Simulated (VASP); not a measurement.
# Cd16S15I (a cell with a defect) in VASP: electric field gradients with PBE

Aim: the electric field gradients of Cd16S15I (a cell with a defect) with PBE.

Everything below comes from runs of VASP 6.6.1. Logs are shortened: lines on timing, memory, paths and dates and some standing lists are left out, and cuts for length are marked.

### 1 The cell of the first run

The cell holds a defect, 32 atoms: a = 8.338 Å, b = 8.338 Å, c = 13.559 Å, α = 90.00°, β = 90.00°, γ = 120.00°.

### 2 Electric field gradients, PBE

INCAR

```
SYSTEM = Cd16S15I
ALGO = Normal
EDIFF = 1E-8
ENCUT = 520
GGA = PE
ISIF = 2
ISMEAR = -5
LASPH = .True.
LCHARG = .False.
LEFG = .True.
LREAL = Auto
LUSENCCL = .False.
LWAVE = .False.
NBANDS = 166
NELECT = 288.0
NELM = 100
PREC = Accurate
SIGMA = 0.1
```

KPOINTS

```
k-points
0
Gamma
  3 3 2
  0 0 0
```

POSCAR

```
Cd16S15I
1.0
    8.3376761990      0.0000000000      0.0000000000
   -4.1688380995      7.2206393969      0.0000000000
    0.0000000000      0.0000000000     13.5592348200
Cd I S
16 1 15
Direct
    0.3333333333      0.1666666667      0.2501121850
    0.3333333333      0.1666666667      0.7501121850
    0.3333333333      0.6666666667      0.2501121850
    0.3333333333      0.6666666667      0.7501121850
    0.8333333333      0.1666666667      0.2501121850
    0.8333333333      0.1666666667      0.7501121850
    0.8333333333      0.6666666667      0.2501121850
    0.8333333333      0.6666666667      0.7501121850
    0.1666666667      0.3333333333      0.0001121850
    0.1666666667      0.3333333333      0.5001121850
    0.1666666667      0.8333333333      0.0001121850
    0.1666666667      0.8333333333      0.5001121850
    0.6666666667      0.3333333333      0.0001121850
    0.6666666667      0.3333333333      0.5001121850
    0.6666666667      0.8333333333      0.0001121850
    0.6666666667      0.8333333333      0.5001121850
    0.3333333333      0.1666666667      0.4383878150
    0.3333333333      0.1666666667      0.9383878150
    0.3333333333      0.6666666667      0.4383878150
    0.3333333333      0.6666666667      0.9383878150
    0.8333333333      0.1666666667      0.4383878150
    0.8333333333      0.1666666667      0.9383878150
    0.8333333333      0.6666666667      0.4383878150
    0.8333333333      0.6666666667      0.9383878150
    0.1666666667      0.3333333333      0.1883878150
    0.1666666667      0.3333333333      0.6883878150
    0.1666666667      0.8333333333      0.1883878150
    0.1666666667      0.8333333333      0.6883878150
    0.6666666667      0.3333333333      0.1883878150
    0.6666666667      0.3333333333      0.6883878150
    0.6666666667      0.8333333333      0.1883878150
    0.6666666667      0.8333333333      0.6883878150
```

Potentials or basis: VASP PAW PBE potentials, release 64 (Cd, I, S).

On the command line:

```sh
> cat potpaw_PBE.64/Cd/POTCAR potpaw_PBE.64/I/POTCAR potpaw_PBE.64/S/POTCAR > POTCAR
> mpirun -np 1 vasp_std > vasp.out
```

OUTCAR:

```text
SYSTEM = Cd16S15I
   EDIFF = 1E-8
   ENCUT = 520
   GGA = PE
   ISIF = 2
   ISMEAR = -5
   LASPH = .True.
   LREAL = Auto
   NELECT = 288.0
   NELM = 100
   PREC = Accurate

 ion  position               nearest neighbor table
   1  0.333  0.167  0.250-  25 2.55  29 2.55  27 2.55  17 2.55
   2  0.333  0.167  0.750-  26 2.55  30 2.55  28 2.55  18 2.55
   3  0.333  0.667  0.250-  27 2.55  31 2.55  25 2.55  19 2.55
   4  0.333  0.667  0.750-  28 2.55  32 2.55  26 2.55  20 2.55
   5  0.833  0.167  0.250-  29 2.55  25 2.55  31 2.55  21 2.55
   6  0.833  0.167  0.750-  30 2.55  26 2.55  32 2.55  22 2.55
[... 24 lines left out ...]
  31  0.667  0.833  0.188-   7 2.55   3 2.55   5 2.55  15 2.55
  32  0.667  0.833  0.688-   8 2.55   4 2.55   6 2.55  16 2.55

  LATTYP: Found a hexagonal cell.
 ALAT       =     8.3376761990
 C/A-ratio  =     1.6262606626

  Lattice vectors:

 A1 = (   8.3376761990,   0.0000000000,   0.0000000000)
 A2 = (  -4.1688380995,   7.2206393969,   0.0000000000)
 A3 = (   0.0000000000,   0.0000000000,  13.5592348200)

Analysis of symmetry for initial positions (statically):
=====================================================================
 Subroutine PRICEL returns:
 Original cell was already a primitive cell.

 Routine SETGRP: Setting up the symmetry group for a
 hexagonal supercell.

 Subroutine GETGRP returns: Found  6 space group operations
 (whereof  2 operations were pure point group operations)
 out of a pool of 24 trial point group operations.

The static configuration has the point symmetry C_1h.
 The point group associated with its full space group is C_3v.

Analysis of symmetry for dynamics (positions and initial velocities):
=====================================================================
 Subroutine PRICEL returns:
 Original cell was already a primitive cell.

 Routine SETGRP: Setting up the symmetry group for a
 hexagonal supercell.

 Subroutine GETGRP returns: Found  6 space group operations
 (whereof  2 operations were pure point group operations)
 out of a pool of 24 trial point group operations.

The dynamic configuration has the point symmetry C_1h.
 The point group associated with its full space group is C_3v.

[... 1153 lines left out ...]

  FORCE on cell =-STRESS in cart. coord.  units (eV):
  Direction    XX          YY          ZZ          XY          YZ          ZX
  --------------------------------------------------------------------------------------
  -------------------------------------------------------------------------------------
  Total        8.8869972      8.8869972      8.8507112     -0.0000000      0.0000000     -0.0000000
  in kB       17.4425413     17.4425413     17.3713227     -0.0000000      0.0000000     -0.0000000
  external PRESSURE =      17.4188018 kB  Pullay stress =       0.0000000 kB

 VOLUME and BASIS-vectors are now :
 -----------------------------------------------------------------------------
  energy-cutoff  :      520.00
  volume of cell :      816.31
      direct lattice vectors                 reciprocal lattice vectors
     8.337676199  0.000000000  0.000000000     0.119937495  0.069245945 -0.000000000
    -4.168838100  7.220639397  0.000000000     0.000000000  0.138491890  0.000000000
     0.000000000  0.000000000 13.559234820     0.000000000 -0.000000000  0.073750474

 POSITION                                       TOTAL-FORCE (eV/Angst)
 -----------------------------------------------------------------------------------
      2.08442      1.20344      3.39133         0.000000      0.000000     -3.035529
      2.08442      1.20344     10.17095         0.000000      0.000000      0.247166
     -0.00000      4.81376      3.39133         0.053307      0.030777     -0.205231
     -0.00000      4.81376     10.17095         0.077166      0.044552      0.123231
      6.25326      1.20344      3.39133         0.000000     -0.061554     -0.205231
      6.25326      1.20344     10.17095         0.000000     -0.089103      0.123231
[... 24 lines left out ...]
      2.08442      6.01720      2.55439         0.000000      0.000000      0.141953
      2.08442      6.01720      9.33401         0.000000      0.000000     -0.130561
 -----------------------------------------------------------------------------------
    total drift:                               -0.000006      0.000002     -0.069821

  FREE ENERGIE OF THE ION-ELECTRON SYSTEM (eV)
  ---------------------------------------------------
  free  energy   TOTEN  =       -95.4902379954 eV

  energy  without entropy=      -95.4902379954  energy(sigma->0) =      -95.49023800

 Electric field gradients (V/A^2)
---------------------------------------------------------------------
 ion       V_xx      V_yy      V_zz      V_xy      V_xz      V_yz
---------------------------------------------------------------------
   1      -8.867    -8.866    17.733     0.001    -0.000     0.000
   2       1.974     1.975    -3.950     0.001     0.000    -0.000
   3      -6.233    -4.771    11.004    -1.265     2.047     1.182
   4       0.536     2.946    -3.481    -2.086     1.512     0.873
   5      -4.041    -6.963    11.004     0.001    -0.000    -2.363
   6       4.150    -0.668    -3.481     0.001     0.000    -1.746
[... 24 lines left out ...]
  31       1.628     1.629    -3.257     0.000     0.000    -0.000
  32      -2.588    -2.588     5.176     0.000     0.000    -0.000
---------------------------------------------------------------------

 Electric field gradients after diagonalization (V/A^2)
 (convention: |V_zz| > |V_xx| > |V_yy|)
----------------------------------------------------------------------
 ion       V_xx      V_yy      V_zz     asymmetry (V_yy - V_xx)/ V_zz
----------------------------------------------------------------------
   1      -8.867    -8.866    17.733       0.000
   2       1.976     1.974    -3.950       0.000
   3      -7.269    -4.041    11.310       0.285
   4       4.150     0.167    -4.317       0.923
   5      -7.269    -4.041    11.310       0.285
   6       4.150     0.167    -4.317       0.923
[... 24 lines left out ...]
  31       1.629     1.628    -3.257       0.000
  32      -2.589    -2.588     5.176       0.000
----------------------------------------------------------------------

           NMR quadrupolar parameters

 Cq : quadrupolar parameter    Cq=e*Q*V_zz/h
 eta: asymmetry parameters     (V_yy - V_xx)/ V_zz
 Q  : nuclear electric quadrupole moment in mb (millibarn)
----------------------------------------------------------------------
 ion       Cq(MHz)       eta       Q (mb)
----------------------------------------------------------------------
   1       0.043       0.000       1.000
   2      -0.010       0.000       1.000
   3       0.027       0.285       1.000
   4      -0.010       0.923       1.000
   5       0.027       0.285       1.000
   6      -0.010       0.923       1.000
[... 24 lines left out ...]
  31      -0.008       0.000       1.000
  32       0.013       0.000       1.000
----------------------------------------------------------------------
```

OSZICAR:

```text
N       E                     dE             d eps       ncg     rms          rms(c)
DAV:   1     0.217457779522E+04    0.21746E+04   -0.13913E+05  2000   0.160E+03
DAV:   2     0.696957204841E+02   -0.21049E+04   -0.20413E+04  2180   0.394E+02
DAV:   3    -0.100769063526E+03   -0.17046E+03   -0.16928E+03  2272   0.105E+02
DAV:   4    -0.104507024886E+03   -0.37380E+01   -0.37208E+01  2232   0.143E+01
[... 14 lines left out ...]
DAV:  19    -0.954902380311E+02    0.43965E-07   -0.88506E-08  1720   0.747E-04    0.707E-04
DAV:  20    -0.954902379771E+02    0.53969E-07   -0.23763E-08  1562   0.347E-04    0.614E-04
DAV:  21    -0.954902379638E+02    0.13302E-07   -0.19205E-09  1176   0.117E-04    0.577E-04
DAV:  22    -0.954902379932E+02   -0.29322E-07   -0.96004E-10  1122   0.768E-05    0.237E-04
DAV:  23    -0.954902379954E+02   -0.21992E-08   -0.74035E-10  1112   0.524E-05
   1 F= -.95490238E+02 E0= -.95490238E+02  d E =0.000000E+00
```

It took 2.4 min on 1 × NVIDIA H100 80GB with 1 thread of Intel Xeon Platinum 8481C at 2.70GHz (Sapphire Rapids), shared host; peak memory 1.9 GiB.

Results:

| Item | Value |
| --- | --- |
| Free energy | -95.4902 eV |
| Largest force | 3.036 eV/Å |
| Largest electric field gradient by atom | Cd +17.7, -4.0, +11.3, -4.3, +12.8, -9.2, +7.6, -7.9 (each value once); I -22.7; S +5.9, +20.0, +5.7, +12.9, +17.6, -3.3, +5.2 (each value once) V/Å² |

Forces on the atoms (eV/Å):
```
Cd   0.000  0.000 -3.036
Cd   0.000  0.000  0.247
Cd   0.053  0.031 -0.205
Cd   0.077  0.045  0.123
Cd   0.000 -0.062 -0.205
Cd   0.000 -0.089  0.123
Cd  -0.053  0.031 -0.205
Cd  -0.077  0.045  0.123
Cd   0.006 -0.004 -0.173
Cd  -2.394  1.382  1.155
Cd   0.000  0.007 -0.173
Cd   0.000 -2.764  1.155
Cd  -0.006 -0.004 -0.173
Cd   2.394  1.382  1.155
Cd   0.000  0.000 -0.096
Cd   0.000  0.000  0.250
I    0.000  0.000 -0.017
S    0.000  0.000 -0.014
S   -0.026 -0.015  0.014
S   -0.023 -0.013 -0.004
S    0.000  0.030  0.014
S    0.000  0.027 -0.004
S    0.026 -0.015  0.014
S    0.023 -0.013 -0.004
S    0.083 -0.048  0.248
S    0.059 -0.034 -0.272
S    0.000  0.096  0.248
S    0.000  0.069 -0.272
S   -0.083 -0.048  0.248
S   -0.059 -0.034 -0.272
S    0.000  0.000  0.142
S    0.000  0.000 -0.131
```

Electric field gradients, principal values (V/Å²):
```csv
atom,least,middle,greatest (by size)
1 Cd,-8.866,-8.867,17.733
2 Cd,1.974,1.976,-3.950
3 Cd,-4.041,-7.269,11.310
4 Cd,0.167,4.150,-4.317
5 Cd,-4.041,-7.269,11.310
6 Cd,0.167,4.150,-4.317
7 Cd,-4.040,-7.270,11.310
8 Cd,0.166,4.151,-4.317
9 Cd,-6.207,-6.603,12.810
10 Cd,1.845,7.357,-9.203
11 Cd,-6.206,-6.605,12.810
12 Cd,1.844,7.359,-9.203
13 Cd,-6.206,-6.605,12.810
14 Cd,1.844,7.359,-9.203
15 Cd,-3.821,-3.822,7.643
16 Cd,3.957,3.959,-7.916
17 I,11.373,11.373,-22.746
18 S,-2.955,-2.956,5.910
19 S,-4.330,-15.647,19.978
20 S,-2.191,-3.500,5.691
21 S,-4.330,-15.647,19.978
22 S,-2.191,-3.500,5.691
23 S,-4.331,-15.647,19.978
24 S,-2.190,-3.501,5.691
25 S,-4.972,-7.880,12.852
26 S,-6.463,-11.153,17.616
27 S,-4.972,-7.880,12.853
28 S,-6.463,-11.153,17.616
29 S,-4.972,-7.880,12.853
30 S,-6.463,-11.153,17.616
31 S,1.628,1.629,-3.257
32 S,-2.588,-2.589,5.176
```

Caveat: the cell carries a net charge on a neutralising background, which shifts energy and pressure; the cell is charged against a uniform background, so pressure and absolute levels hang on convention; without QUAD_EFG the Cq values of the log hold for a quadrupole moment of 1 mb, not for the nuclei.
